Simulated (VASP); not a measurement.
Input of a VASP 6.6.1 run:

INCAR

```
SYSTEM = AcAs
PREC = Accurate ; ENCUT = 520
EDIFF = 1E-7 ; ISMEAR = 0
SIGMA = 0.05 ; LREAL = .False.
LASPH = .True. ; NELM = 100
ALGO = Normal ; ISIF = 2
LWAVE = .False. ; LCHARG = .False.
GGA = PE ; NBANDS = 24
```

KPOINTS

```
regular mesh
0
Gamma
  10 10 6
  0 0 0
```

The input POSCAR:

```
AcAs
1.0
    4.4755348224      0.0000000000      0.0000000000
   -2.2377674112      3.8759268517      0.0000000000
    0.0000000000      0.0000000000      7.8709016050
Ac As
2 2
Direct
    0.0000000000      0.0000000000      0.0000000000
    0.0000000000      0.0000000000      0.5000000000
    0.3333333333      0.6666666667      0.2500000000
    0.6666666667      0.3333333333      0.7500000000
```

Potentials or basis: VASP PAW PBE potentials, release 64 (Ac, As).

The run is started by

```console
$ cat potpaw_PBE.64/Ac/POTCAR potpaw_PBE.64/As/POTCAR > POTCAR
$ mpirun -np 1 vasp_std > vasp.out
```

**Question.** Predict the pressure.

**Answer.** 0.0 GPa.

**Question.** Predict the band gap on the k mesh.

**Answer.** 0.07 eV.

Caveat: spin-orbit coupling is left out, which moves the levels of the heavy elements. A k mesh can miss the band edges.

Run time: the PBE single point behind this (4 atoms in its input) took 1.9 min of wall time on one MPI rank of Intel Xeon 6975P-C (Granite Rapids). The host was shared, so the time is rough.
